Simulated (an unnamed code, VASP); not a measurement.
Two plane-wave programs on WAu

```
CELL_PARAMETERS angstrom
3.23154 0.00000 0.00000
0.00000 3.23154 0.00000
0.00000 0.00000 3.23154
ATOMIC_POSITIONS crystal
W 0.00000 0.00000 0.00000
Au 0.50000 0.50000 0.50000
```

Alike in both runs: functional PBE; k mesh 6 × 6 × 6; occupations gaussian, width 0.1 eV; no spin polarisation.

The unnamed code relaxed the structure, and its values are those at the end. VASP's run is a single point on that final structure, the one shown.

```csv
,VASP,unnamed code
version,VASP 6.6.1,unnamed code
potentials or method,"VASP PAW PBE potentials, release 64 (W_sv, Au)","scalar-relativistic, plane waves, PAW"
plane-wave cutoff (eV),520,420
valence electrons in the cell,25,33
```

|  | VASP | unnamed code | unnamed code less VASP |
| --- | --- | --- | --- |
| gap on the k mesh at the Fermi level (eV) | none | none | - |
| pressure (GPa) | 0.1 | 0.2 | +0.08 |

A gap of «none» marks a metal or a gap that the smearing closes. VASP's potentials hold 25 valence electrons a cell and the unnamed code's 33, so a difference there can come from the potentials and not from the codes.

Spin-orbit coupling is off throughout.

Run times:

|  | unnamed code | VASP |
| --- | --- | --- |
| wall time | 5 s | not given |
| run on | 1 thread | 1 core |
| processor | Arm Neoverse V2 | Intel Xeon 8259CL |
| launch command | `dft run input.yaml --threads 1 --pin off --max-ram 2560MiB --backend cpu --events-out ev --progress --plain --runs-dir out` | `mpirun -np 1 vasp_std > vasp.out` |

Each time is that of a single run on a shared host, so it is rough. The unnamed code's time covers its whole relaxation, of 5 steps. The unnamed code was a development build.
